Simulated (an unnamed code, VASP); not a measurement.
# HgSe in VASP and in the unnamed code

```xyz
2
Lattice="0.0000 2.9740 2.9740 2.9740 0.0000 2.9740 2.9740 2.9740 0.0000" Properties=species:S:1:pos:R:3 pbc="T T T"
Hg    0.0000    0.0000    0.0000
Se    4.4610    4.4610    4.4610
```

Change from the starting cell: volume scaled by 0.94.

Alike in both runs: task single point; functional PBEsol; k mesh 8 × 8 × 8; occupations fermi-dirac, width 0.01 eV; no spin polarisation.

|  | VASP | unnamed code |
| --- | --- | --- |
| version | VASP 6.6.1 | unnamed code |
| potentials or method | VASP PAW PBE potentials, release 64 (Hg, Se), cutoff 500 eV | all-electron LAPW, scalar-relativistic |

The unnamed code gave:

```
pressure (GPa) : 6.0
```

Q: What did VASP give for the same quantities?

A: Pressure (GPa): 6.4.

VASP's potentials were made for PBE, not for PBEsol. The unnamed code ran all-electron here, and VASP with PAW potentials.

Spin-orbit coupling is off throughout.

Time and hardware:

- unnamed code: 40 s of wall time on 1 thread of an Arm Neoverse V1, started by `dft run input.yaml --threads 1 --pin off --max-ram 3072MiB --backend cpu --events-out ev --progress --plain --runs-dir out`.

Each run was timed once on a shared host, so it is rough. A run may also have computed things that aren't shown. The unnamed code was a development build. These times show the scale of the cost.
